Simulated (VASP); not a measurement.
Here is a VASP 6.6.1 calculation.

Contents of POSCAR:

```
BaZnPF
1.0
    4.1424865363      0.0000000000      0.0000000000
    0.0000000000      4.1424865363      0.0000000000
    0.0000000000      0.0000000000      9.4942726478
Ba Zn P F
2 2 2 2
Direct
    0.5000000000      0.0000000000      0.3311884526
    0.0000000000      0.5000000000      0.6688115474
    0.5000000000      0.5000000000      0.0000000000
    0.0000000000      0.0000000000      0.0000000000
    0.0000000000      0.5000000000      0.1469471153
    0.5000000000      0.0000000000      0.8530528847
    0.5000000000      0.5000000000      0.5000000000
    0.0000000000      0.0000000000      0.5000000000
```

File INCAR.step1:

```
SYSTEM = BaZnPF
PREC = Accurate
ENCUT = 520
ISMEAR = -1
SIGMA = 0.02
LREAL = .FALSE.
LASPH = .TRUE.
NELM = 80
NBANDS = 44
GGA = PE
ALGO = Normal
EDIFF = 1E-4
LWAVE = .TRUE.
LCHARG = .FALSE.
```

File INCAR.step2:

```
SYSTEM = BaZnPF
PREC = Accurate
ENCUT = 520
EDIFF = 1E-6
ISMEAR = -1
SIGMA = 0.02
LREAL = .FALSE.
LASPH = .TRUE.
NELM = 80
ALGO = Normal
ISIF = 2
LWAVE = .FALSE.
LCHARG = .FALSE.
METAGGA = R2SCAN
LMIXTAU = .TRUE.
NBANDS = 44
ISTART = 1
```

The input KPOINTS:

```
Automatic mesh
0
G
  6 6 4
  0 0 0
```

Potentials or basis: VASP PAW PBE potentials, release 64 (Ba_sv, Zn, P, F).

Launch:

```bash
$ cat potpaw_PBE.64/Ba_sv/POTCAR potpaw_PBE.64/Zn/POTCAR potpaw_PBE.64/P/POTCAR potpaw_PBE.64/F/POTCAR > POTCAR
$ cp INCAR.step1 INCAR
$ mpirun -np 1 vasp_std > vasp.out
$ cp INCAR.step2 INCAR
$ mpirun -np 1 vasp_std > vasp.out
```

Question: Estimate the pressure.

Answer: 0.7 GPa.

Question: Predict the band gap on the k mesh.

Answer: 0.74 eV.

Question: Estimate the largest force.

Answer: 0.129 eV/Å.

Forces on the atoms (eV/Å):
```
Ba   0.000  0.000 -0.129
Ba   0.000  0.000  0.129
Zn   0.000  0.000  0.000
Zn   0.000  0.000  0.000
P    0.000  0.000 -0.043
P    0.000  0.000  0.043
F    0.000  0.000  0.000
F    0.000  0.000  0.000
```

Caveat: semilocal functionals underestimate gaps, and a narrow one can read as zero; the PAW data sets were made with another functional, which shifts forces and pressure a little; spin-orbit coupling is left out, which moves the levels of the heavy elements. A k mesh can miss the band edges.

Timing: the r2SCAN single point behind this (8 atoms in its input) took 8.1 min of wall time on one MPI rank of AMD EPYC 7R13. The host was shared with other jobs.
